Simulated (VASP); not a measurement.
# Ru3Rh in VASP: single point with PBE

Aim: the single point of Ru3Rh with PBE.

Everything below comes from runs of VASP 6.6.1. Logs are shortened: lines on timing, memory, paths and dates and some standing lists are left out, and cuts for length are marked.

**1. The cell of the first run**

The cell holds a slab with vacuum, 4 atoms: a = 2.721 Å, b = 4.296 Å, c = 19.142 Å, α = 90.00°, β = 90.00°, γ = 90.00°.

**2. Single point, PBE**

File INCAR:

```
  PREC = Accurate
  ENCUT = 520
  EDIFF = 1E-7
  ISMEAR = -1
  SIGMA = 0.1
  LREAL = False
  LASPH = True
  NELM = 100
  ALGO = Normal
  ISIF = 2
  LWAVE = False
  LCHARG = False
  LDIPOL = True
  IDIPOL = 3
  DIPOL = 0.5 0.5 0.500
  GGA = PE
  NBANDS = 36
```

File KPOINTS:

```
Automatic mesh
0
Gamma
  12 8 1
```

File POSCAR:

```
Ru3Rh
1.0
    2.7211623488      0.0000000000      0.0000000000
    0.0000000000      4.2959980361      0.0000000000
    0.0000000000      0.0000000000     19.1421000000
Rh Ru
1 3
Direct
    0.0000000000      0.7500000000      0.4256196871
    0.5000000000      0.2500000000      0.4589672250
    0.5000000000      0.7500000000      0.5410327747
    0.0000000000      0.2500000000      0.5743803132
```

Potentials or basis: VASP PAW PBE potentials, release 64 (Rh_pv, Ru_pv).

The run is started by

```console
$ cat potpaw_PBE.64/Rh_pv/POTCAR potpaw_PBE.64/Ru_pv/POTCAR > POTCAR
$ mpirun -np 1 vasp_std > vasp.out
```

OUTCAR:

```text
PREC = Accurate
   ENCUT = 520
   EDIFF = 1E-7
   ISMEAR = -1
   LREAL = False
   LASPH = True
   NELM = 100
   ISIF = 2
   GGA = PE

 ion  position               nearest neighbor table
   1  0.000  0.750  0.426-   3 2.59   3 2.59   2 2.62   2 2.62   2 2.62   2 2.62
   2  0.500  0.250  0.459-   4 2.59   4 2.59   1 2.62   1 2.62   1 2.62   1 2.62   3 2.66   3 2.66

   3  0.500  0.750  0.541-   1 2.59   1 2.59   4 2.62   4 2.62   4 2.62   4 2.62   2 2.66   2 2.66

   4  0.000  0.250  0.574-   2 2.59   2 2.59   3 2.62   3 2.62   3 2.62   3 2.62

  LATTYP: Found a simple orthorhombic cell.
 ALAT       =     2.7211623488
 B/A-ratio  =     1.5787363948
 C/A-ratio  =     7.0345306697

  Lattice vectors:

 A1 = (   2.7211623488,   0.0000000000,   0.0000000000)
 A2 = (   0.0000000000,   4.2959980361,   0.0000000000)
 A3 = (   0.0000000000,   0.0000000000,  19.1421000000)

Analysis of symmetry for initial positions (statically):
=====================================================================
 Subroutine PRICEL returns:
 Original cell was already a primitive cell.

 Routine SETGRP: Setting up the symmetry group for a
 simple orthorhombic supercell.

 Subroutine GETGRP returns: Found  4 space group operations
 (whereof  2 operations were pure point group operations)
 out of a pool of  8 trial point group operations.

The static configuration has the point symmetry C_1h.
 The point group associated with its full space group is C_2v.

Analysis of symmetry for dynamics (positions and initial velocities):
=====================================================================
 Subroutine PRICEL returns:
 Original cell was already a primitive cell.

 Routine SETGRP: Setting up the symmetry group for a
 simple orthorhombic supercell.

 Subroutine GETGRP returns: Found  4 space group operations
 (whereof  2 operations were pure point group operations)
 out of a pool of  8 trial point group operations.

The dynamic configuration has the point symmetry C_1h.
 The point group associated with its full space group is C_2v.

 Subroutine INISYM returns: Found  4 space group operations
 (whereof  2 operations are pure point group operations),
 and found     1 'primitive' translations

----------------------------------------------------------------------------------------

                                     Primitive cell

  volume of cell :     223.7732

  direct lattice vectors                    reciprocal lattice vectors
     2.721162349  0.000000000  0.000000000     0.367490018  0.000000000  0.000000000
     0.000000000  4.295998036  0.000000000     0.000000000  0.232774781  0.000000000
     0.000000000  0.000000000 19.142100000     0.000000000  0.000000000  0.052240872

  length of vectors
     2.721162349  4.295998036 19.142100000     0.367490018  0.232774781  0.052240872

  position of ions in fractional coordinates (direct lattice)
     0.000000000  0.750000000  0.425619687
     0.500000000  0.250000000  0.458967225
     0.500000000  0.750000000  0.541032775
     0.000000000  0.250000000  0.574380313

  ion indices of the primitive-cell ions
   primitive index   ion index
                 1           1
                 2           2
                 3           3
                 4           4

----------------------------------------------------------------------------------------

 KPOINTS: Automatic mesh

Automatic generation of k-mesh.
 Grid dimensions read from file:
 generate k-points for:   12    8    1

 Generating k-lattice:

  Cartesian coordinates                     Fractional coordinates (reciprocal lattice)
     0.030624168  0.000000000  0.000000000     0.083333333  0.000000000  0.000000000
     0.000000000  0.029096848  0.000000000     0.000000000  0.125000000  0.000000000
     0.000000000  0.000000000  0.052240872     0.000000000  0.000000000  1.000000000

  Length of vectors
     0.030624168  0.029096848  0.052240872

  Shift w.r.t. Gamma in fractional coordinates (k-lattice)
     0.000000000  0.000000000  0.000000000

 Subroutine IBZKPT returns following result:
 ===========================================

 Found     35 irreducible k-points:

 Following reciprocal coordinates:
            Coordinates               Weight
  0.000000  0.000000  0.000000      1.000000
  0.083333  0.000000  0.000000      2.000000
  0.166667  0.000000  0.000000      2.000000
  0.250000  0.000000  0.000000      2.000000
  0.333333  0.000000  0.000000      2.000000
  0.416667  0.000000  0.000000      2.000000
[... 16 lines left out ...]
  0.083333  0.375000  0.000000      4.000000
  0.166667  0.375000  0.000000      4.000000
 [... further k-points ...]
   k-points           NKPTS =     35   k-points in BZ     NKDIM =     35   number of bands    NBANDS=     36
   number of dos      NEDOS =    301   number of ions     NIONS =      4
   total plane-waves  NPLWV =  92160
   dimension x,y,z NGX =    20 NGY =   32 NGZ =  144
   dimension x,y,z NGXF=    40 NGYF=   64 NGZF=  288
   ions per type =               1   3
   NGX,Y,Z   is equivalent  to a cutoff of  12.22, 12.38, 12.51 a.u.
   NGXF,Y,Z  is equivalent  to a cutoff of  24.44, 24.77, 25.01 a.u.
 SYSTEM =  unknown system
   PREC   = accura    normal or accurate (medium, high low for compatibility)
   ISTART =      0    job   : 0-new  1-cont  2-samecut
   ICHARG =      2    charge: 1-file 2-atom 10-const
   ISPIN  =      1    spin polarized calculation?
   LNONCOLLINEAR =      F non collinear calculations
   LSORBIT =      F    spin-orbit coupling
   LASPH  =      T    aspherical Exc in radial PAW
   ENCUT  =  520.0 eV  38.22 Ry    6.18 a.u.   5.06  7.99 35.59*2*pi/ulx,y,z
   NELM   =    100;   NELMIN=  2; NELMDL= -5     # of ELM steps
   EDIFF  = 0.1E-06   stopping-criterion for ELM
   LREAL  =      F    real-space projection
   EDIFFG = 0.1E-05   stopping-criterion for IOM
   NSW    =      0    number of steps for IOM
   IBRION =     -1    ionic relax: 0-MD 1-quasi-New 2-CG
   NFREE  =      0    steps in history (QN), initial steepest desc. (CG)
   ISIF   =      2    stress and relaxation
   ISYM   =      2    0-nonsym 1-usesym 2-fastsym
   POTIM  = 0.5000    time-step for ionic-motion
   TEBEG  =    0.0;   TEEND  =   0.0 temperature during run
   PSTRESS=    0.0 pullay stress
   NELECT =      57.0000    total number of electrons
   NUPDOWN=      -1.0000    fix difference up-down
   EMIN   =  10.00;   EMAX   =-10.00  energy-range for DOS
   EFERMI =   0.00;   METHOD = LEGACY
   ISMEAR =    -1;   SIGMA  =   0.10  broadening in eV -4-tet -1-fermi 0-gaus
   EFERMI_NEDOS =   21; number of points for ismear=-14 and -15
   IALGO  =     38    algorithm
   IMIX   =      4    mixing-type and parameters
     AMIX     =   0.40;   BMIX     =  1.00
     AMIX_MAG =   1.60;   BMIX_MAG =  1.00
  volume/ion in A,a.u.               =      55.94       377.52
  Fermi-wavevector in a.u.,A,eV,Ry     =   1.037760  1.961083 14.652748  1.076947
  Thomas-Fermi vector in A             =   2.172213
   LORBIT       =      0    0 simple, 1 ext, 2 COOP (PROOUT), +10 PAW based schemes
   GGA     = PE    functional components
   LHFCALC =     F    Hartree Fock is set to
   AEXX    =    0.0000 exact exchange contribution
   IVDW    =     0    specifies the selected vdW correction
   LEPSILON=     F    determine dielectric tensor
   LRPA    =     F    only Hartree local field effects (RPA)
 non-spin polarized calculation
  energy-cutoff  :      520.00
  volume of cell :      223.77
 maximum number of plane-waves:      6094
   NGX = 11   NGY = 15   NGZ = 71

 dipolmoment           0.000000      0.000000      0.015352 electrons x Angstroem

 number of electron      57.0000025 magnetization

 dipolmoment           0.000000      0.000000     -0.011087 electrons x Angstroem

 Free energy of the ion-electron system (eV)
  ---------------------------------------------------
  ext. energy  EPLUGINS =         0.00000000
  ---------------------------------------------------
  free energy    TOTEN  =       -31.30517360 eV

  energy without entropy =      -31.12126946  energy(sigma->0) =      -31.21322153

 E-fermi :  -0.6311     XC(G=0):  -4.4411

 val. band max:       -0.6533757454   @ k =   0.2500   0.2500   0.0000
 cond. band min:      -0.6263174009   @ k =   0.4167   0.0000   0.0000
 fundamental gap:      0.0270583446
 Fermi energy:        -0.6310645624

 k-point     1 :       0.0000    0.0000    0.0000
  band No.  band energies     occupation
      1     -47.1630      2.00000
      2     -47.0228      2.00000
      3     -47.0227      2.00000
      4     -44.0113      2.00000
      5     -43.7868      2.00000
      6     -43.5488      2.00000
[... 28 lines left out ...]
     35       1.3604      0.00000
     36       2.5016      0.00000

 k-point     2 :       0.0833    0.0000    0.0000
  band No.  band energies     occupation
      1     -47.1584      2.00000
      2     -47.0469      2.00000
      3     -47.0198      2.00000
      4     -43.9969      2.00000
      5     -43.7793      2.00000
      6     -43.5488      2.00000
[... 28 lines left out ...]
     35       1.5237      0.00000
     36       3.4240      0.00000

 k-point     3 :       0.1667    0.0000    0.0000
  band No.  band energies     occupation
      1     -47.1460      2.00000
      2     -47.1119      2.00000
      3     -47.0126      2.00000
      4     -43.9563      2.00000
      5     -43.7603      2.00000
      6     -43.5913      2.00000
[... 28 lines left out ...]
     35       2.4028      0.00000
     36       4.6013      0.00000
[... 742 lines left out ...]
 k-point    23 :       0.0833    0.3750    0.0000
  band No.  band energies     occupation
      1     -47.1362      2.00000
      2     -47.0466      2.00000
      3     -47.0225      2.00000
      4     -43.9338      2.00000
      5     -43.7468      2.00000
      6     -43.5979      2.00000
[... 28 lines left out ...]
     35       0.8699      0.00000
     36       2.4500      0.00000

 k-point    24 :       0.1667    0.3750    0.0000
  band No.  band energies     occupation
      1     -47.1321      2.00000
      2     -47.1132      2.00000
      3     -47.0146      2.00000
      4     -43.9299      2.00000
      5     -43.7364      2.00000
      6     -43.6371      2.00000
[... 28 lines left out ...]
     35       1.6853      0.00000
     36       3.2794      0.00000

 [... further k-points ...]

------------------------ aborting loop because EDIFF is reached ----------------------------------------

 vacuum level on the upper side and lower side of the slab       (xc-potential included)        -0.100         0.024

  FORCE on cell =-STRESS in cart. coord.  units (eV):
  Direction    XX          YY          ZZ          XY          YZ          ZX
  --------------------------------------------------------------------------------------
  -------------------------------------------------------------------------------------
  Total       -3.8064304     -0.4061633      0.6111023      0.0000000      0.0000000      0.0000000
  in kB      -27.2533797     -2.9080585      4.3753861      0.0000000      0.0000000      0.0000000
  external PRESSURE =      -8.5953507 kB  Pullay stress =       0.0000000 kB

 VOLUME and BASIS-vectors are now :
 -----------------------------------------------------------------------------
  energy-cutoff  :      520.00
  volume of cell :      223.77
      direct lattice vectors                 reciprocal lattice vectors
     2.721162349  0.000000000  0.000000000     0.367490018  0.000000000  0.000000000
     0.000000000  4.295998036  0.000000000     0.000000000  0.232774781  0.000000000
     0.000000000  0.000000000 19.142100000     0.000000000  0.000000000  0.052240872

 POSITION                                       TOTAL-FORCE (eV/Angst)
 -----------------------------------------------------------------------------------
      0.00000      3.22200      8.14725         0.000000      0.000000     -0.382036
      1.36058      1.07400      8.78560         0.000000      0.000000      0.076682
      1.36058      3.22200     10.35650         0.000000      0.000000      0.415188
      0.00000      1.07400     10.99485         0.000000      0.000000     -0.109834
 -----------------------------------------------------------------------------------
    total drift:                               -0.000000      0.000000     -0.000263

  FREE ENERGIE OF THE ION-ELECTRON SYSTEM (eV)
  ---------------------------------------------------
  free  energy   TOTEN  =       -31.3051736035 eV

  energy  without entropy=      -31.1212694634  energy(sigma->0) =      -31.21322153

 vacuum level on the upper side and lower side of the slab         4.236         4.398
```

Run time: 7.5 min. Hardware: 1 thread of AMD EPYC 9R14 (Zen 4), shared host; peak memory 0.41 GiB.

Results:

```
Free energy            : -31.3052 eV
Largest force          : 0.415 eV/Å
Band gap on the k mesh : zero (an odd number of electrons rules out a gap without spin polarisation)
```

Forces in eV/Å, atoms in the order of the input:
```
Rh   0.000  0.000 -0.382
Ru   0.000  0.000  0.077
Ru   0.000  0.000  0.415
Ru   0.000  0.000 -0.110
```

Levels at points of the mesh, in eV from the Fermi level:
| k point | band 24 | band 25 | band 26 | band 27 | band 28 | band 29 | band 30 | band 31 | band 32 | band 33 |
| --- | --- | --- | --- | --- | --- | --- | --- | --- | --- | --- |
| (0.00, 0.00, 0.00) | -1.65 | -1.65 | -1.37 | -1.13 | -0.96 | -0.73 | -0.62 | 0.59 | 1.06 | 1.41 |
| (0.50, 0.00, 0.00) | -1.64 | -0.78 | -0.69 | -0.35 | -0.03 | 0.39 | 0.80 | 1.08 | 1.72 | 3.61 |
| (0.00, 0.50, 0.00) | -1.80 | -1.42 | -0.99 | -0.98 | -0.87 | 0.09 | 0.11 | 0.15 | 0.16 | 0.98 |
| (0.50, 0.50, 0.00) | -1.02 | -0.60 | -0.23 | -0.10 | 0.11 | 0.74 | 1.21 | 1.36 | 1.54 | 3.54 |
